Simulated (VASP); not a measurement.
ZnH20Cl2O10, 33 atoms in the cell. The cell holds a disordered packing, 33 atoms: a = 7.153 Å, b = 7.153 Å, c = 7.153 Å, α = 90.00°, β = 90.00°, γ = 90.00°. 

```yaml
Program: VASP 6.6.1
Task: single point
Functional: PBE
Dispersion: D3(BJ)
Potentials_or_basis: VASP PAW PBE potentials, release 64 (O, H, Zn, Cl)
Cutoff: 520 eV
k_mesh: 1 × 1 × 1
Occupations: fermi-dirac, width 0.02 eV
Spin: no spin polarisation
Dipole_correction: no
Further_INCAR_settings: LREAL = Auto; ALGO = Normal; EDIFF = 1e-06; NBANDS = 75
```

Potentials or basis: VASP PAW PBE potentials, release 64 (O, H, Zn, Cl).

The run is started by

```bash
$ cat potpaw_PBE.64/O/POTCAR potpaw_PBE.64/H/POTCAR potpaw_PBE.64/Zn/POTCAR potpaw_PBE.64/Cl/POTCAR > POTCAR
$ mpirun -np 1 vasp_gam > vasp.out
```

Hardware: 1 thread of Intel Xeon 8481C, with other jobs on the host.

Q: How long does it take, and how much memory?

A: Wall time 69 s on 1 thread of Intel Xeon 8481C, on a shared host, peak memory 0.38 GiB. Counts: scf iterations 17, k points 1.
